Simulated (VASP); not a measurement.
# Ca9Si18H2S in VASP: single point with PBE

Aim: the single point of Ca9Si18H2S with PBE.

Everything below comes from runs of VASP 6.6.1. Logs are shortened: lines on timing, memory, paths and dates and some standing lists are left out, and cuts for length are marked.

### Step 1. The cell of the first run

The cell holds a slab with vacuum, 30 atoms: a = 6.648 Å, b = 16.294 Å, c = 19.456 Å, α = 90.00°, β = 90.00°, γ = 101.77°.

### Step 2. Single point, PBE

INCAR

```
  ALGO = Normal
  EDIFF = 1E-6
  ENCUT = 400
  GGA = PE
  GGA_COMPAT = F
  ISIF = 2
  ISMEAR = -1
  LASPH = T
  LCHARG = F
  LREAL = F
  LWAVE = F
  NBANDS = 106
  NELM = 120
  NELMDL = -8
  PREC = Accurate
  SIGMA = 0.05
```

KPOINTS

```
k-points
0
Gamma
  2 1 1
```

POSCAR

```
Ca9Si18H2S
1.0
    6.6480640000      0.0000000000      0.0000000000
   -3.3240320000     15.9514070000      0.0000000000
    0.0000000000      0.0000000000     19.4555250000
Ca Si S H
9 18 1 2
Direct
    0.0000000000      0.0000000000      0.0513992812
    0.5024097398      0.6714893551      0.0840429647
    0.0048276469      0.3429854182      0.1166815082
    0.5220948203      0.0189889205      0.1593788911
    0.0090478462      0.6849364448      0.1734879938
    0.5097363151      0.3563322032      0.2048929546
    0.0323145064      0.0199543526      0.2624704294
    0.5194233918      0.7013049068      0.2883037081
    0.0161235338      0.3783929530      0.3136949530
    0.6295375410      0.2098372890      0.1394770894
    0.9183696986      0.1435547347      0.1336278512
    0.5994074529      0.8654847814      0.0647630943
    0.9030003886      0.8060104040      0.0706740116
    0.1018222255      0.5369745753      0.0974067778
    0.4054151612      0.4775001979      0.1033176951
    0.1057304892      0.2216293522      0.2247998962
    0.4014875370      0.1548766200      0.2304846567
    0.1174151241      0.8867493632      0.1572098414
    0.4070897065      0.8210686368      0.1657318422
    0.6148326948      0.5539197890      0.1922949908
    0.9097259342      0.4910350541      0.1982881469
    0.6714116627      0.2434957618      0.2883139879
    0.9020160053      0.1694207915      0.3223403121
    0.6311226395      0.8943787843      0.2496360288
    0.8880581886      0.8221845258      0.2426148870
    0.1430385260      0.5727770597      0.2737731313
    0.3945884347      0.4956177220      0.2806709148
    0.6246011868      0.7869023717      0.4566774734
    0.5589786632      0.8423582948      0.4150954549
    0.4448752136      0.7658948204      0.4900767263
```

Potentials or basis: VASP PAW PBE potentials, release 64 (Ca_sv, Si, S, H).

On the command line:

```console
$ cat potpaw_PBE.64/Ca_sv/POTCAR potpaw_PBE.64/Si/POTCAR potpaw_PBE.64/S/POTCAR potpaw_PBE.64/H/POTCAR > POTCAR
$ mpirun -np 1 vasp_std > vasp.out
```

OUTCAR:

```text
EDIFF = 1E-6
   ENCUT = 400
   GGA = PE
   ISIF = 2
   ISMEAR = -1
   LASPH = T
   LREAL = F
   NELM = 120
   NELMDL = -8
   PREC = Accurate

 ion  position               nearest neighbor table
   1  0.000  0.000  0.051-  18 2.97  11 2.97  12 3.10  13 3.12
   2  0.502  0.671  0.084-  20 3.04  19 3.08  14 3.10  13 3.10  15 3.12  12 3.12
   3  0.005  0.343  0.117-  10 2.99  16 3.05  21 3.06  15 3.10  14 3.12
   4  0.522  0.019  0.159-  17 2.86  24 2.89  11 3.02  10 3.07  18 3.09  19 3.16
   5  0.009  0.685  0.173-  25 2.86  26 2.93  13 2.99  14 3.00  20 3.05  19 3.09  21 3.13
   6  0.510  0.356  0.205-  22 2.82  27 2.94  10 2.95  15 2.97  21 3.09  16 3.13  20 3.16
   7  0.032  0.020  0.262-  23 2.98  17 3.01  24 3.02  18 3.12
   8  0.519  0.701  0.288-  26 2.93  25 2.95
   9  0.016  0.378  0.314-  22 2.88  27 2.90  21 3.07
  10  0.630  0.210  0.139-  17 2.38  11 2.39  22 2.95   6 2.95   3 2.99   4 3.07
  11  0.918  0.144  0.134-  16 2.38  10 2.39   1 2.97   4 3.02
  12  0.599  0.865  0.065-  19 2.37  13 2.41   1 3.10   2 3.12
  13  0.903  0.806  0.071-  12 2.41  18 2.41   5 2.99   2 3.10   1 3.12
  14  0.102  0.537  0.097-  21 2.38  15 2.41   5 3.00   2 3.10   3 3.12
  15  0.405  0.478  0.103-  20 2.40  14 2.41   6 2.97   3 3.10   2 3.12
  16  0.106  0.222  0.225-  11 2.38  23 2.39  17 2.44   3 3.05   6 3.13
  17  0.401  0.155  0.230-  22 2.35  10 2.38  16 2.44   4 2.86   7 3.01
  18  0.117  0.887  0.157-  25 2.35  19 2.39  13 2.41   1 2.97   4 3.09   7 3.12
  19  0.407  0.821  0.166-  24 2.36  12 2.37  18 2.39   2 3.08   5 3.09   4 3.16
  20  0.615  0.554  0.192-  27 2.33  21 2.39  15 2.40   2 3.04   5 3.05   6 3.16
  21  0.910  0.491  0.198-  26 2.34  14 2.38  20 2.39   3 3.06   9 3.07   6 3.09   5 3.13
  22  0.671  0.243  0.288-  23 2.24  17 2.35   6 2.82   9 2.88  10 2.95
  23  0.902  0.169  0.322-  22 2.24  16 2.39   7 2.98
  24  0.631  0.894  0.250-  25 2.27  19 2.36   4 2.89   7 3.02
  25  0.888  0.822  0.243-  24 2.27  18 2.35   5 2.86   8 2.95
  26  0.143  0.573  0.274-  27 2.29  21 2.34   8 2.93   5 2.93
  27  0.395  0.496  0.281-  26 2.29  20 2.33   9 2.90   6 2.94
  28  0.625  0.787  0.457-  30 1.34  29 1.35
  29  0.559  0.842  0.415-  28 1.35
  30  0.445  0.766  0.490-  28 1.34

  LATTYP: Found a base centered orthorhombic cell.
 ALAT       =     6.6480640000
 B/A-ratio  =     4.7988127070
 C/A-ratio  =     2.9264948412

  Lattice vectors:

 A1 = (   3.3240320000, -15.9514070000,   0.0000000000)
 A2 = (   3.3240320000,  15.9514070000,   0.0000000000)
 A3 = (   0.0000000000,   0.0000000000,  19.4555250000)

Analysis of symmetry for initial positions (statically):
=====================================================================
 Subroutine PRICEL returns:
 Original cell was already a primitive cell.

 Routine SETGRP: Setting up the symmetry group for a
 base centered orthorhombic supercell.

 Subroutine GETGRP returns: Found  1 space group operations
 (whereof  1 operations were pure point group operations)
 out of a pool of  8 trial point group operations.

The static configuration has the point symmetry C_1 .

Analysis of symmetry for dynamics (positions and initial velocities):
=====================================================================
 Subroutine PRICEL returns:
 Original cell was already a primitive cell.

 Routine SETGRP: Setting up the symmetry group for a
 base centered orthorhombic supercell.

 Subroutine GETGRP returns: Found  1 space group operations
 (whereof  1 operations were pure point group operations)
 out of a pool of  8 trial point group operations.

The dynamic configuration has the point symmetry C_1 .

 Subroutine INISYM returns: Found  1 space group operations
 (whereof  1 operations are pure point group operations),
 and found     1 'primitive' translations

----------------------------------------------------------------------------------------

                                     Primitive cell

  volume of cell :    2063.1801

  direct lattice vectors                    reciprocal lattice vectors
     6.648064000  0.000000000  0.000000000     0.150419731  0.031345197  0.000000000
    -3.324032000 15.951407000  0.000000000     0.000000000  0.062690395  0.000000000
     0.000000000  0.000000000 19.455525000     0.000000000  0.000000000  0.051399281

  length of vectors
     6.648064000 16.294065607 19.455525000     0.153650958  0.062690395  0.051399281

  position of ions in fractional coordinates (direct lattice)
     0.000000000  0.000000000  0.051399281
     0.502409740  0.671489355  0.084042965
[... 97 lines left out ...]
|                                                                             |
|     Results are often still useful ...                                      |
|                                                                             |
 -----------------------------------------------------------------------------

 WARNING: IBZKPT: internal override: KBLOWUP is changed to .FALSE.
      ... skipping the blow-up phase ...

 Subroutine IBZKPT returns following result:
 ===========================================

 Found      2 irreducible k-points:

 Following reciprocal coordinates:
            Coordinates               Weight
  0.000000  0.000000  0.000000      1.000000
  0.500000  0.000000  0.000000      1.000000
   k-points           NKPTS =      2   k-points in BZ     NKDIM =      2   number of bands    NBANDS=    106
   number of dos      NEDOS =    301   number of ions     NIONS =     30
   total plane-waves  NPLWV = 663552
   dimension x,y,z NGX =    48 NGY =  108 NGZ =  128
   dimension x,y,z NGXF=    96 NGYF=  216 NGZF=  256
   ions per type =               9  18   1   2
   NGX,Y,Z   is equivalent  to a cutoff of  12.00, 11.02, 10.94 a.u.
   NGXF,Y,Z  is equivalent  to a cutoff of  24.01, 22.04, 21.87 a.u.
 SYSTEM =  unknown system
   PREC   = accura    normal or accurate (medium, high low for compatibility)
   ISTART =      0    job   : 0-new  1-cont  2-samecut
   ICHARG =      2    charge: 1-file 2-atom 10-const
   ISPIN  =      1    spin polarized calculation?
   LNONCOLLINEAR =      F non collinear calculations
   LSORBIT =      F    spin-orbit coupling
   LASPH  =      T    aspherical Exc in radial PAW
   ENCUT  =  400.0 eV  29.40 Ry    5.42 a.u.  10.84 26.57 31.73*2*pi/ulx,y,z
   NELM   =    120;   NELMIN=  2; NELMDL= -8     # of ELM steps
   EDIFF  = 0.1E-05   stopping-criterion for ELM
   LREAL  =      F    real-space projection
   EDIFFG = 0.1E-04   stopping-criterion for IOM
   NSW    =      0    number of steps for IOM
   IBRION =     -1    ionic relax: 0-MD 1-quasi-New 2-CG
   NFREE  =      0    steps in history (QN), initial steepest desc. (CG)
   ISIF   =      2    stress and relaxation
   ISYM   =      2    0-nonsym 1-usesym 2-fastsym
   POTIM  = 0.5000    time-step for ionic-motion
   TEBEG  =    0.0;   TEEND  =   0.0 temperature during run
   PSTRESS=    0.0 pullay stress
   NELECT =     170.0000    total number of electrons
   NUPDOWN=      -1.0000    fix difference up-down
   EMIN   =  10.00;   EMAX   =-10.00  energy-range for DOS
   EFERMI =   0.00;   METHOD = LEGACY
   ISMEAR =    -1;   SIGMA  =   0.05  broadening in eV -4-tet -1-fermi 0-gaus
   EFERMI_NEDOS =   21; number of points for ismear=-14 and -15
   IALGO  =     38    algorithm
   IMIX   =      4    mixing-type and parameters
     AMIX     =   0.40;   BMIX     =  1.00
     AMIX_MAG =   1.60;   BMIX_MAG =  1.00
  volume/ion in A,a.u.               =      68.77       464.10
  Fermi-wavevector in a.u.,A,eV,Ry     =   0.712381  1.346204  6.904768  0.507486
  Thomas-Fermi vector in A             =   1.799741
   LORBIT       =      0    0 simple, 1 ext, 2 COOP (PROOUT), +10 PAW based schemes
   GGA     = PE    functional components
   LHFCALC =     F    Hartree Fock is set to
   AEXX    =    0.0000 exact exchange contribution
   IVDW    =     0    specifies the selected vdW correction
   LEPSILON=     F    determine dielectric tensor
   LRPA    =     F    only Hartree local field effects (RPA)
 non-spin polarized calculation
  energy-cutoff  :      400.00
  volume of cell :     2063.18
 maximum number of plane-waves:     37509
 NGX is ok and might be reduce to    48
   NGX = 21   NGY = 53   NGZ = 63

 number of electron     170.0000009 magnetization

 Free energy of the ion-electron system (eV)
  ---------------------------------------------------
  ext. energy  EPLUGINS =         0.00000000
  ---------------------------------------------------
  free energy    TOTEN  =      -122.58334046 eV

  energy without entropy =     -122.41004829  energy(sigma->0) =     -122.49669438

 E-fermi :  -0.8305     XC(G=0):  -3.8281

 val. band max:       -0.8444703128   @ k =   0.5000   0.0000   0.0000
 cond. band min:      -0.7844529421   @ k =   0.5000   0.0000   0.0000
 fundamental gap:      0.0600173708
 Fermi energy:        -0.8304714909

 k-point     1 :       0.0000    0.0000    0.0000
  band No.  band energies     occupation
      1     -42.9274      2.00000
      2     -42.4044      2.00000
      3     -42.3799      2.00000
      4     -42.2247      2.00000
      5     -42.1891      2.00000
      6     -42.1819      2.00000
[... 89 lines left out ...]
     96       0.9045      0.00000
     97       0.9261      0.00000

 k-point     2 :       0.5000    0.0000    0.0000
  band No.  band energies     occupation
      1     -42.9274      2.00000
      2     -42.4044      2.00000
      3     -42.3799      2.00000
      4     -42.2247      2.00000
      5     -42.1890      2.00000
      6     -42.1819      2.00000
[... 89 lines left out ...]
     96       0.7860      0.00000
     97       0.9457      0.00000
 [bands above 97 left out]

------------------------ aborting loop because EDIFF is reached ----------------------------------------

  FORCE on cell =-STRESS in cart. coord.  units (eV):
  Direction    XX          YY          ZZ          XY          YZ          ZX
  --------------------------------------------------------------------------------------
  -------------------------------------------------------------------------------------
  Total        7.2112399     -5.1889100     -0.9941125     -5.8269447     -1.4127027      0.8633501
  in kB        5.5999401     -4.0294853     -0.7719852     -4.5249558     -1.0970444      0.6704407
  external PRESSURE =       0.2661565 kB  Pullay stress =       0.0000000 kB

 VOLUME and BASIS-vectors are now :
 -----------------------------------------------------------------------------
  energy-cutoff  :      400.00
  volume of cell :     2063.18
      direct lattice vectors                 reciprocal lattice vectors
     6.648064000  0.000000000  0.000000000     0.150419731  0.031345197  0.000000000
    -3.324032000 15.951407000  0.000000000     0.000000000  0.062690395  0.000000000
     0.000000000  0.000000000 19.455525000     0.000000000  0.000000000  0.051399281

 POSITION                                       TOTAL-FORCE (eV/Angst)
 -----------------------------------------------------------------------------------
      0.00000      0.00000      1.00000        -0.289258     -0.281557      0.169622
      1.10800     10.71120      1.63510         0.015053      0.053588     -0.065270
     -1.10800      5.47110      2.27010        -0.007701      0.004490     -0.137623
      3.40780      0.30290      3.10080         0.182233     -0.297697     -0.240123
     -2.21660     10.92570      3.37530         0.084634      0.009113     -0.085281
      2.20430      5.68400      3.98630        -0.074303      0.066286     -0.049012
[... 22 lines left out ...]
      0.91610     13.43680      8.07590        -0.122205      0.184422     -0.079949
      0.41170     12.21710      9.53470        -0.262290     -0.030717      0.061313
 -----------------------------------------------------------------------------------
    total drift:                               -0.000158     -0.000411      0.000880

  FREE ENERGIE OF THE ION-ELECTRON SYSTEM (eV)
  ---------------------------------------------------
  free  energy   TOTEN  =      -122.5833404624 eV

  energy  without entropy=     -122.4100482950  energy(sigma->0) =     -122.49669438
```

Wall time 42 min (1 thread of Intel Xeon 8259CL, shared host); peak memory 1.3 GiB.

What came out:

```
Free energy            : -122.5833 eV
Largest force          : 0.869 eV/Å
Band gap on the k mesh : 0.06 eV
```

Forces in eV/Å, atoms in the order of the input:
```
Ca  -0.289 -0.282  0.170
Ca   0.015  0.054 -0.065
Ca  -0.008  0.004 -0.138
Ca   0.182 -0.298 -0.240
Ca   0.085  0.009 -0.085
Ca  -0.074  0.066 -0.049
Ca  -0.187  0.009 -0.137
Ca   0.072  0.000 -0.116
Ca   0.072  0.022 -0.203
Si   0.074 -0.060  0.118
Si   0.054  0.022 -0.202
Si   0.361  0.346  0.003
Si  -0.428  0.232  0.091
Si   0.534 -0.002 -0.054
Si  -0.467  0.091  0.040
Si  -0.287 -0.106  0.253
Si   0.057  0.138  0.096
Si   0.029 -0.155  0.003
Si   0.117  0.103  0.039
Si  -0.036 -0.033 -0.054
Si  -0.027  0.018  0.020
Si  -0.459  0.177 -0.416
Si   0.726 -0.317  0.358
Si  -0.498  0.075  0.304
Si   0.410 -0.063  0.143
Si  -0.321  0.027  0.181
Si   0.328 -0.028  0.211
S    0.350 -0.206 -0.253
H   -0.122  0.184 -0.080
H   -0.262 -0.031  0.061
```

Levels at points of the mesh, in eV from the valence-band top:
| k point | band 82 | band 83 | band 84 | band 85 | band 86 | band 87 | band 88 | band 89 |
| --- | --- | --- | --- | --- | --- | --- | --- | --- |
| (0.00, 0.00, 0.00) | -0.30 | -0.18 | -0.16 | -0.03 | 0.07 | 0.15 | 0.23 | 0.93 |
| (0.50, 0.00, 0.00) | -0.54 | -0.41 | -0.30 | 0.00 | 0.06 | 0.11 | 0.24 | 0.69 |

Caveat: the k points lie up to 0.48 Å⁻¹ apart; there is no dipole correction, which matters where the two faces differ; semilocal functionals underestimate gaps, and a narrow one can read as zero.
